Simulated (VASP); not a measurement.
A run of VASP 6.6.1:

File POSCAR:

```
Al
1.0
    0.0000000000      2.1049392000      2.0239800000
    2.1049392000      0.0000000000      2.0239800000
    2.1049392000      2.1049392000      0.0000000000
Al
1
Direct
    0.0000000000      0.0000000000      0.0000000000
```

INCAR.step1

```
ALGO = Normal
EDIFF = 1E-4
ENCUT = 520
GGA = PE
ISMEAR = 0
LASPH = T
LCHARG = F
LREAL = F
LWAVE = T
NBANDS = 8
NELM = 100
PREC = Accurate
SIGMA = 0.15
```

File INCAR.step2:

```
ALGO = Normal
EDIFF = 1E-7
ENCUT = 520
ISIF = 2
ISMEAR = 0
ISTART = 1
LASPH = T
LCHARG = F
LMIXTAU = T
LREAL = F
LWAVE = F
METAGGA = R2SCAN
NBANDS = 8
NELM = 100
PREC = Accurate
SIGMA = 0.15
```

The input KPOINTS:

```
k-points
0
Gamma
  20 20 20
```

Potentials or basis: VASP PAW PBE potentials, release 64 (Al).

Launch:

```bash
$ cat potpaw_PBE.64/Al/POTCAR > POTCAR
$ cp INCAR.step1 INCAR
$ mpirun -np 1 vasp_std > vasp.out
$ cp INCAR.step2 INCAR
$ mpirun -np 1 vasp_std > vasp.out
```

Hardware: 1 thread of AMD EPYC 9R45 96-Core Processor (Zen 5), with other jobs on the host.

Problem. How long does it take, and how much memory?

Solution. Run time: 4.4 min on 1 thread of AMD EPYC 9R45 96-Core Processor (Zen 5) (shared host), peak memory 0.17 GiB. Counts: k points 641.
